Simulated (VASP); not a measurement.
Set up this calculation in VASP 6.6.1, as the native input.

* Task: single point
* Functional: r2SCAN
* Potentials or basis: VASP PAW PBE potentials, release 64 (Fr_sv, F)
* Cutoff: 660 eV
* k mesh: 10 × 10 × 10
* Occupations: gaussian, width 0.05 eV
* Spin: no spin polarisation
* Dipole correction: no
* Further INCAR settings: ALGO = Normal; EDIFF = 1e-06; NBANDS = 15

The system is FrF.

```
Fr F
1.0
     3.81520    0.00000    0.00000
     0.00000    3.81520    0.00000
     0.00000    0.00000    3.81520
Fr F
1 1
Direct
  0.00000 0.00000 0.00000
  0.50000 0.50000 0.50000
```

The input as run:

POSCAR

```
FrF
1.0
    3.8152046831      0.0000000000      0.0000000000
    0.0000000000      3.8152046831      0.0000000000
    0.0000000000      0.0000000000      3.8152046831
Fr F
1 1
Direct
    0.0000000000      0.0000000000      0.0000000000
    0.5000000000      0.5000000000      0.5000000000
```

INCAR.step1

```
  PREC = Accurate
  ENCUT = 660
  ISMEAR = 0
  SIGMA = 0.05
  LREAL = F
  LASPH = T
  NELM = 120
  NBANDS = 15
  GGA = PE
  ALGO = Normal
  EDIFF = 1E-5
  LWAVE = T
  LCHARG = F
  GGA_COMPAT = F
```

INCAR.step2

```
  PREC = Accurate
  ENCUT = 660
  EDIFF = 1E-6
  ISMEAR = 0
  SIGMA = 0.05
  LREAL = F
  LASPH = T
  NELM = 120
  ALGO = Normal
  ISIF = 2
  LWAVE = F
  LCHARG = F
  METAGGA = R2SCAN
  LMIXTAU = T
  NBANDS = 15
  ISTART = 1
  GGA_COMPAT = F
```

KPOINTS

```
Automatic mesh
0
Gamma
  10 10 10
```

Potentials or basis: VASP PAW PBE potentials, release 64 (Fr_sv, F).

Launch:

```bash
$ cat potpaw_PBE.64/Fr_sv/POTCAR potpaw_PBE.64/F/POTCAR > POTCAR
$ cp INCAR.step1 INCAR
$ mpirun -np 1 vasp_std > vasp.out
$ cp INCAR.step2 INCAR
$ mpirun -np 1 vasp_std > vasp.out
```

Results of the run:

* Pressure: -1.4 GPa
* Band gap on the k mesh: 5.73 eV

Caveat: the PAW data sets were made with another functional, which shifts forces and pressure a little; spin-orbit coupling is left out, which moves the levels of the heavy elements.

Run time: 69 s on 1 thread of Intel(R) Xeon(R) 6975P-C (Granite Rapids) (shared host), peak memory 0.25 GiB.
